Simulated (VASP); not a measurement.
# Si (Fd-3m) in VASP: further runs

Si is run at these levels: PBE+D3(BJ); tasks: single point.

All numbers are computed with VASP 6.6.1; they aren't measurements. Logs are shortened: lines on timing, memory, paths and dates and some standing lists are left out, and cuts for length are marked.

### Step 1. The cell of the first run

It takes space group Fd-3m (No. 227, cubic). The conventional cell has a = 5.475 Å, b = 5.475 Å, c = 5.475 Å, α = 90.00°, β = 90.00°, γ = 90.00°. Si (site symmetry -43m) has 4 Si at 2.37 Å within 3.1 Å.

### Step 2. Single point, PBE+D3(BJ) (20.52 Å³/atom)

INCAR reads:

```
PREC     = Accurate       # precision mode
ENCUT    = 500            # plane-wave cutoff, eV
EDIFF    = 1E-6           # SCF threshold, eV
ISMEAR   = 0              # smearing method
SIGMA    = 0.02           # smearing width, eV
LREAL    = F              # projectors in reciprocal space
LASPH    = T              # aspherical terms in the spheres
NELM     = 120            # most SCF steps
ALGO     = Normal         # electronic algorithm
ISIF     = 2              # what is computed and relaxed
LWAVE    = F              # write WAVECAR
LCHARG   = T              # write CHGCAR
GGA      = PE             # functional
IVDW     = 12             # dispersion correction
LELF     = T              # ELF
LVHAR    = T            
NBANDS   = 11             # bands
GGA_COMPAT= F
```

KPOINTS reads:

```
regular mesh
0
Gamma
  12 12 12
```

POSCAR reads:

```
Si
1.0
    0.0000000000      2.7376024288      2.7376024288
    2.7376024288      0.0000000000      2.7376024288
    2.7376024288      2.7376024288      0.0000000000
Si
2
Direct
    0.7500000000      0.7500000000      0.7500000000
    0.5000000000      0.5000000000      0.5000000000
```

Potentials or basis: VASP PAW PBE potentials, release 64 (Si).

Launch:

```sh
$ cat potpaw_PBE.64/Si/POTCAR > POTCAR
$ mpirun -np 1 vasp_std > vasp.out
```

OUTCAR:

```text
PREC = Accurate
   ENCUT = 500
   EDIFF = 1E-6
   ISMEAR = 0
   LREAL = F
   LASPH = T
   NELM = 120
   ISIF = 2
   GGA = PE
   IVDW = 12
 IVDW          = 12

 ion  position               nearest neighbor table
   1  0.750  0.750  0.750-   2 2.37   2 2.37   2 2.37   2 2.37
   2  0.500  0.500  0.500-   1 2.37   1 2.37   1 2.37   1 2.37

  LATTYP: Found a face centered cubic cell.
 ALAT       =     5.4752048576

  Lattice vectors:

 A1 = (   0.0000000000,   2.7376024288,   2.7376024288)
 A2 = (   2.7376024288,   0.0000000000,   2.7376024288)
 A3 = (   2.7376024288,   2.7376024288,   0.0000000000)

Analysis of symmetry for initial positions (statically):
=====================================================================
 Subroutine PRICEL returns:
 Original cell was already a primitive cell.

 Routine SETGRP: Setting up the symmetry group for a
 face centered cubic supercell.

 Subroutine GETGRP returns: Found 48 space group operations
 (whereof 24 operations were pure point group operations)
 out of a pool of 48 trial point group operations.

The static configuration has the point symmetry T_d .
 The point group associated with its full space group is O_h .

Analysis of symmetry for dynamics (positions and initial velocities):
=====================================================================
 Subroutine PRICEL returns:
 Original cell was already a primitive cell.

 Routine SETGRP: Setting up the symmetry group for a
 face centered cubic supercell.

 Subroutine GETGRP returns: Found 48 space group operations
 (whereof 24 operations were pure point group operations)
 out of a pool of 48 trial point group operations.

The dynamic configuration has the point symmetry T_d .
 The point group associated with its full space group is O_h .

 Subroutine INISYM returns: Found 48 space group operations
 (whereof 24 operations are pure point group operations),
 and found     1 'primitive' translations

----------------------------------------------------------------------------------------

                                     Primitive cell

  volume of cell :      41.0337

  direct lattice vectors                    reciprocal lattice vectors
     0.000000000  2.737602429  2.737602429    -0.182641568  0.182641568  0.182641568
     2.737602429  0.000000000  2.737602429     0.182641568 -0.182641568  0.182641568
     2.737602429  2.737602429  0.000000000     0.182641568  0.182641568 -0.182641568

  length of vectors
     3.871554483  3.871554483  3.871554483     0.316344475  0.316344475  0.316344475

  position of ions in fractional coordinates (direct lattice)
     0.750000000  0.750000000  0.750000000
     0.500000000  0.500000000  0.500000000

  ion indices of the primitive-cell ions
   primitive index   ion index
                 1           1
                 2           2

----------------------------------------------------------------------------------------

 KPOINTS: regular mesh

Automatic generation of k-mesh.
 Grid dimensions read from file:
 generate k-points for:   12   12   12

 Generating k-lattice:

  Cartesian coordinates                     Fractional coordinates (reciprocal lattice)
    -0.015220131  0.015220131  0.015220131     0.083333333  0.000000000  0.000000000
     0.015220131 -0.015220131  0.015220131     0.000000000  0.083333333  0.000000000
     0.015220131  0.015220131 -0.015220131     0.000000000  0.000000000  0.083333333

  Length of vectors
     0.026362040  0.026362040  0.026362040

  Shift w.r.t. Gamma in fractional coordinates (k-lattice)
     0.000000000  0.000000000  0.000000000

 Subroutine IBZKPT returns following result:
 ===========================================

 Found     72 irreducible k-points:

 Following reciprocal coordinates:
            Coordinates               Weight
  0.000000  0.000000  0.000000      1.000000
  0.083333  0.000000  0.000000      8.000000
  0.166667  0.000000  0.000000      8.000000
  0.250000  0.000000  0.000000      8.000000
  0.333333  0.000000  0.000000      8.000000
  0.416667  0.000000  0.000000      8.000000
[... 16 lines left out ...]
  0.500000  0.166667  0.000000     24.000000
 -0.416667  0.166667  0.000000     24.000000
 [... further k-points ...]
   k-points           NKPTS =     72   k-points in BZ     NKDIM =     72   number of bands    NBANDS=     11
   number of dos      NEDOS =    301   number of ions     NIONS =      2
   total plane-waves  NPLWV =  21952
   dimension x,y,z NGX =    28 NGY =   28 NGZ =   28
   dimension x,y,z NGXF=    56 NGYF=   56 NGZF=   56
   ions per type =               2
   NGX,Y,Z   is equivalent  to a cutoff of  12.02, 12.02, 12.02 a.u.
   NGXF,Y,Z  is equivalent  to a cutoff of  24.05, 24.05, 24.05 a.u.
 SYSTEM =  unknown system
   PREC   = accura    normal or accurate (medium, high low for compatibility)
   ISTART =      0    job   : 0-new  1-cont  2-samecut
   ICHARG =      2    charge: 1-file 2-atom 10-const
   ISPIN  =      1    spin polarized calculation?
   LNONCOLLINEAR =      F non collinear calculations
   LSORBIT =      F    spin-orbit coupling
   LASPH  =      T    aspherical Exc in radial PAW
   ENCUT  =  500.0 eV  36.75 Ry    6.06 a.u.   7.06  7.06  7.06*2*pi/ulx,y,z
   NELM   =    120;   NELMIN=  2; NELMDL= -5     # of ELM steps
   EDIFF  = 0.1E-05   stopping-criterion for ELM
   LREAL  =      F    real-space projection
   EDIFFG = 0.1E-04   stopping-criterion for IOM
   NSW    =      0    number of steps for IOM
   IBRION =     -1    ionic relax: 0-MD 1-quasi-New 2-CG
   NFREE  =      0    steps in history (QN), initial steepest desc. (CG)
   ISIF   =      2    stress and relaxation
   ISYM   =      2    0-nonsym 1-usesym 2-fastsym
   POTIM  = 0.5000    time-step for ionic-motion
   TEBEG  =    0.0;   TEEND  =   0.0 temperature during run
   PSTRESS=    0.0 pullay stress
   NELECT =       8.0000    total number of electrons
   NUPDOWN=      -1.0000    fix difference up-down
   EMIN   =  10.00;   EMAX   =-10.00  energy-range for DOS
   EFERMI =   0.00;   METHOD = LEGACY
   ISMEAR =     0;   SIGMA  =   0.02  broadening in eV -4-tet -1-fermi 0-gaus
   EFERMI_NEDOS =   21; number of points for ismear=-14 and -15
   IALGO  =     38    algorithm
   IMIX   =      4    mixing-type and parameters
     AMIX     =   0.40;   BMIX     =  1.00
     AMIX_MAG =   1.60;   BMIX_MAG =  1.00
  volume/ion in A,a.u.               =      20.52       138.45
  Fermi-wavevector in a.u.,A,eV,Ry     =   0.949273  1.793866 12.260471  0.901119
  Thomas-Fermi vector in A             =   2.077540
   LORBIT       =      0    0 simple, 1 ext, 2 COOP (PROOUT), +10 PAW based schemes
   GGA     = PE    functional components
   LHFCALC =     F    Hartree Fock is set to
   AEXX    =    0.0000 exact exchange contribution
   IVDW    =    12    specifies the selected vdW correction
   LEPSILON=     F    determine dielectric tensor
   LRPA    =     F    only Hartree local field effects (RPA)
 non-spin polarized calculation
 Gauss-broadening in eV      SIGMA  =   0.02
  energy-cutoff  :      500.00
  volume of cell :       41.03
 maximum number of plane-waves:      1056
   NGX = 15   NGY = 15   NGZ = 15

 number of electron       8.0000000 magnetization

 Free energy of the ion-electron system (eV)
  ---------------------------------------------------
  ext. energy  EPLUGINS =         0.00000000
  ---------------------------------------------------
  free energy    TOTEN  =       -10.84962410 eV

  energy without entropy =      -10.84962410  energy(sigma->0) =      -10.84962410

 E-fermi :   5.6615     XC(G=0):  -9.3138

 val. band max:        5.5804735549   @ k =   0.0000   0.0000   0.0000
 cond. band min:       6.1969400758   @ k =   0.4167   0.4167   0.0000
 fundamental gap:      0.6164665210
 Fermi energy:         5.6614926098

 k-point     1 :       0.0000    0.0000    0.0000
  band No.  band energies     occupation
      1      -6.2102      2.00000
      2       5.5805      2.00000
      3       5.5805      2.00000
      4       5.5805      2.00000
      5       8.1361      0.00000
      6       8.1361      0.00000
      7       8.1361      0.00000
      8       8.6739      0.00000
      9      13.2880      0.00000
     10      13.2880      0.00000
     11      13.4438      0.00000

 k-point     2 :       0.0833    0.0000    0.0000
  band No.  band energies     occupation
      1      -6.1211      2.00000
      2       4.7227      2.00000
      3       5.4408      2.00000
      4       5.4408      2.00000
      5       8.1364      0.00000
      6       8.3419      0.00000
      7       8.3419      0.00000
      8       9.3846      0.00000
      9      13.0249      0.00000
     10      13.0249      0.00000
     11      13.8219      0.00000

 k-point     3 :       0.1667    0.0000    0.0000
  band No.  band energies     occupation
      1      -5.8566      2.00000
      2       3.2199      2.00000
      3       5.1413      2.00000
      4       5.1413      2.00000
      5       7.8545      0.00000
      6       8.7695      0.00000
      7       8.7695      0.00000
      8      10.8291      0.00000
      9      12.6657      0.00000
     10      12.6657      0.00000
     11      14.5661      0.00000
[... 267 lines left out ...]
 k-point    23 :       0.5000    0.1667    0.0000
  band No.  band energies     occupation
      1      -3.7807      2.00000
      2      -0.9303      2.00000
      3       2.8565      2.00000
      4       3.8456      2.00000
      5       7.6195      0.00000
      6       9.6328      0.00000
      7      10.1821      0.00000
      8      11.9357      0.00000
      9      14.9171      0.00000
     10      15.9743      0.00000
     11      17.2548      0.00000

 k-point    24 :      -0.4167    0.1667    0.0000
  band No.  band energies     occupation
      1      -3.6708      2.00000
      2      -1.0844      2.00000
      3       2.6492      2.00000
      4       4.0242      2.00000
      5       7.7532      0.00000
      6       9.5937      0.00000
      7       9.9608      0.00000
      8      13.4635      0.00000
      9      14.0267      0.00000
     10      14.3067      0.00000
     11      16.6328      0.00000

 [... further k-points ...]

------------------------ aborting loop because EDIFF is reached ----------------------------------------

 Edisp (eV)   -0.61356

 E8    (eV) :    -0.2542

  FORCE on cell =-STRESS in cart. coord.  units (eV):
  Direction    XX          YY          ZZ          XY          YZ          ZX
  --------------------------------------------------------------------------------------
  -------------------------------------------------------------------------------------
  Total      -0.66410    -0.66410    -0.66410    -0.00000    -0.00000     0.00000
  in kB     -25.93001   -25.93001   -25.93001    -0.00000    -0.00000     0.00000
  external pressure =      -25.93 kB  Pullay stress =        0.00 kB

 VOLUME and BASIS-vectors are now :
 -----------------------------------------------------------------------------
  energy-cutoff  :      500.00
  volume of cell :       41.03
      direct lattice vectors                 reciprocal lattice vectors
     0.000000000  2.737602429  2.737602429    -0.182641568  0.182641568  0.182641568
     2.737602429  0.000000000  2.737602429     0.182641568 -0.182641568  0.182641568
     2.737602429  2.737602429  0.000000000     0.182641568  0.182641568 -0.182641568

 POSITION                                       TOTAL-FORCE (eV/Angst)
 -----------------------------------------------------------------------------------
      4.10640      4.10640      4.10640         0.000000      0.000000      0.000000
      2.73760      2.73760      2.73760        -0.000000     -0.000000     -0.000000
 -----------------------------------------------------------------------------------
    total drift:                               -0.000000      0.000000     -0.000000

  FREE ENERGIE OF THE ION-ELECTRON SYSTEM (eV)
  ---------------------------------------------------
  free  energy   TOTEN  =       -11.4631791989 eV

  energy  without entropy=      -11.4631791989  energy(sigma->0) =      -11.46317920
```

Wall time 22 s (1 thread of Intel Xeon 8481C, shared host); peak memory 0.17 GiB.

Results:

| Item | Value |
| --- | --- |
| Free energy | -11.4632 eV |
| Pressure | -2.6 GPa |
| Band gap on the k mesh | 0.62 eV (least direct gap 2.56 eV) |
| Dispersion energy per atom | -0.307 eV |

### Step 3. Single point, PBE+D3(BJ) (18.72 Å³/atom)

This run uses another cell than the first one, of 18.72 Å³/atom.

INCAR reads:

```
PREC = Accurate
ENCUT = 500
EDIFF = 1E-6
ISMEAR = 0
SIGMA = 0.02
LREAL = False
LASPH = True
NELM = 120
ALGO = Normal
ISIF = 2
LWAVE = False
LCHARG = True
GGA = PE
IVDW = 12
LELF = True
LVHAR = True
NBANDS = 11
GGA_COMPAT = False
```

KPOINTS reads:

```
Automatic mesh
0
Gamma
  12 12 12
```

POSCAR reads:

```
Si
1.0
    0.0000000000      2.6554242710      2.6554242710
    2.6554242710      0.0000000000      2.6554242710
    2.6554242710      2.6554242710      0.0000000000
Si
2
Direct
    0.7500000000      0.7500000000      0.7500000000
    0.5000000000      0.5000000000      0.5000000000
```

Potentials or basis: VASP PAW PBE potentials, release 64 (Si).

Launch:

```sh
$ cat potpaw_PBE.64/Si/POTCAR > POTCAR
$ mpirun -np 1 vasp_std > vasp.out
```

Run time: 23 s. Hardware: 1 thread of Intel Xeon 8481C, shared host; peak memory 0.17 GiB.

It converged, with:

```
Free energy                : -11.4284 eV
Pressure                   : 6.5 GPa
Band gap on the k mesh     : 0.44 eV (least direct gap 2.59 eV)
Dispersion energy per atom : -0.336 eV
```

Levels at points of the mesh, in eV from the valence-band top:
```csv
k point,band 1,band 2,band 3,band 4,band 5,band 6,band 7,band 8,band 9
"(0.00, 0.00, 0.00)",-12.43,0.00,0.00,0.00,2.59,2.59,2.59,4.16,7.75
"(0.50, 0.00, 0.00)",-9.93,-7.30,-1.26,-1.26,1.78,3.30,3.30,7.81,10.72
"(0.50, 0.50, 0.00)",-8.04,-8.04,-3.03,-3.03,0.57,0.57,10.70,10.70,11.19
```

Caveat: the cell stands under pressure. A k mesh can miss the band edges.
